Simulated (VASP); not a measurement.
Set up this calculation in VASP 6.6.1, as the native input.

```
Task                   : single point
Functional             : PBEsol
Potentials or basis    : VASP PAW PBE potentials, release 64 (Tl_d, Cl)
Cutoff                 : 500 eV
k mesh                 : 6 × 6 × 6
Occupations            : gaussian, width 0.01 eV
Spin                   : no spin polarisation
Dipole correction      : no
Further INCAR settings : ALGO = Normal; EDIFF = 1e-06; NBANDS = 17
```

The structure of TlCl lies in POSCAR:

```
TlCl
1.0
    3.7693040770      0.0000000000      0.0000000000
    0.0000000000      3.7693040770      0.0000000000
    0.0000000000      0.0000000000      3.7693040770
Tl Cl
1 1
Direct
    0.0026530096      0.0026530096      0.0026530096
    0.5000000000      0.5000000000      0.5000000000
```

This cell differs from its parent crystal: 0.01, 0.01] A.

These files were run (other wordings do the same):

INCAR

```
PREC = Accurate
ENCUT = 500
EDIFF = 1E-6
ISMEAR = 0
SIGMA = 0.01
LREAL = False
LASPH = True
NELM = 120
ALGO = Normal
ISIF = 2
LWAVE = False
LCHARG = False
GGA = PS
NBANDS = 17
GGA_COMPAT = False
```

KPOINTS

```
regular mesh
0
Gamma
  6 6 6
```

Potentials or basis: VASP PAW PBE potentials, release 64 (Tl_d, Cl).

The run is started by

```console
$ cat potpaw_PBE.64/Tl_d/POTCAR potpaw_PBE.64/Cl/POTCAR > POTCAR
$ mpirun -np 1 vasp_std > vasp.out
```

It gave:

The pressure is -0.1 GPa. The largest force is 0.005 eV/Å. The band gap on the k mesh is 1.80 eV.

Caveat: the cell differs from its parent crystal (0.01, 0.01] A); the PAW data sets were made with another functional, which shifts forces and pressure a little; spin-orbit coupling is left out, which moves the levels of the heavy elements.

Run time: 34 s on 1 thread of Intel Xeon 8259CL (shared host), peak memory 0.17 GiB.
